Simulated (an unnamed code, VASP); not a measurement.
Two plane-wave programs on Fe

INCAR

```
PREC     = Accurate       # precision mode
ENCUT    = 600            # plane-wave cutoff, eV
EDIFF    = 1E-6           # SCF threshold, eV
ISMEAR   = -1             # smearing method
SIGMA    = 0.05           # smearing width, eV
LREAL    = False          # projectors in reciprocal space
LASPH    = True           # aspherical terms in the spheres
NELM     = 200            # most SCF steps
ALGO     = Normal         # electronic algorithm
ISIF     = 2              # what is computed and relaxed
LWAVE    = False          # write WAVECAR
LCHARG   = False          # write CHGCAR
ISPIN    = 2              # spin polarisation
MAGMOM   = 1.988          # initial moments
LORBIT   = 11             # projections on sites
LMAXMIX  = 4              # l up to which the mixer works
NBANDS   = 18             # bands
GGA_COMPAT= False
```

File KPOINTS:

```
regular mesh
0
Gamma
  4 4 4
```

POSCAR

```
Fe
1.0
   -1.3745984210      1.3745984210      1.3745984210
    1.3745984210     -1.3745984210      1.3745984210
    1.3745984210      1.3745984210     -1.3745984210
Fe
1
Direct
    0.0000000000      0.0000000000      0.0000000000
```

Input for the unnamed code:

```yaml
crystal:
  lattice:
    - [-1.374598421, 1.374598421, 1.374598421]
    - [1.374598421, -1.374598421, 1.374598421]
    - [1.374598421, 1.374598421, -1.374598421]
  atoms:
    - { symbol: Fe, position: [0.0, 0.0, 0.0], spin: 1.988 }
hamiltonian:
  xc: lda
  pseudopotentials:
    kind: paw
    paw:
      Fe: "pseudopotentials/Fe.paw"
basis:
  ecutwfc: 420
  fft_grid_basis: typed
kpoints:
  mp_grid: { grid: [4, 4, 4], shift: [0, 0, 0] }
magnetization:
  spin_polarized: true
scf:
  occupations: { method: fermi_dirac, width: 0.05 }
  lower_state_search: "off"
output:
  stress: true
```

Alike in both runs: task single point; functional LDA; k mesh 4 × 4 × 4; occupations fermi-dirac, width 0.05 eV; collinear spin.

|  | VASP | unnamed code |
| --- | --- | --- |
| version | VASP 6.6.1 | unnamed code |
| potentials or method | VASP PAW LDA potentials, release 64 (Fe_sv), cutoff 600 eV | plane waves (420 eV) with PAW, scalar-relativistic |
| valence electrons in the cell | 16 | 16 |

```csv
,VASP,unnamed code,unnamed code less VASP
pressure (GPa),-8.1,-4.3,+3.73
net moment per atom (μB),1.85,1.87,+0.020
size of the moment on the site where the two differ most (μB),1.77,1.83,+0.058
```

LDA's correlation is that of Perdew and Zunger in VASP and of Perdew and Wang (1992) in the unnamed code. Site moments also hang on the region over which each program counts them.

The k mesh is coarse, so the values compare programs but aren't converged.

Time and hardware:

|  | unnamed code | VASP |
| --- | --- | --- |
| wall time | 0.45 s | not given |
| run on | 2 threads | 1 core |
| processor | Arm Neoverse V1 | AMD EPYC 7R43 (Zen 3) |
| launch command | `dft run input.yaml --threads 2 --pin off --max-ram 5120MiB --backend cpu --events-out ev --progress --plain --runs-dir out` | `mpirun -np 1 vasp_std > vasp.out` |

Each run was timed once on a shared host, so it is rough. A run may also have computed things that aren't shown. The unnamed code was a development build. These times show the scale of the cost.
